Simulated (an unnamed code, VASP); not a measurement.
## Ge in VASP and in the unnamed code

```
Ge
1.0
     0.00000    2.88574    5.11566
     2.63050    0.00000    5.11566
     2.63050    2.88574    0.00000
Ge
4
Direct
  0.78187 0.78187 0.21813
  0.21813 0.21813 0.78187
  0.27351 0.72649 0.27351
  0.72649 0.27351 0.72649
```

Alike in both runs: task single point; functional LDA; k mesh 6 × 6 × 6; no spin polarisation.

|  | VASP | unnamed code |
| --- | --- | --- |
| version | VASP 6.6.1 | unnamed code |
| potentials or method | VASP PAW LDA potentials, release 64 (Ge_d), cutoff 520 eV | plane waves, PAW |
| occupations | methfessel-paxton of order 1, width 0.1 eV | cold, width 0.1 eV |
| valence electrons in the cell | 56 | 56 |

|  | VASP | unnamed code | unnamed code less VASP |
| --- | --- | --- | --- |
| rms of the force components (eV/Å) | 0.016 | 0.015 | -0.0016 |

LDA's correlation is that of Perdew and Zunger in VASP and of Perdew and Wang (1992) in the unnamed code. Atom by atom the forces differ by 0.002 eV/Å (rms over components).

How long it took:

|  | VASP | unnamed code |
| --- | --- | --- |
| wall time | not given | 4.4 s |
| run on | 1 core | 1 thread |
| processor | AMD EPYC 9R14 (Zen 4) | Intel Xeon at 2.3 GHz |
| launch command | `mpirun -np 1 vasp_std > vasp.out` | not recorded |

Each run was timed once on a host shared with other jobs, which can slow it. A run may also have computed things that aren't shown. The unnamed code was a development build.
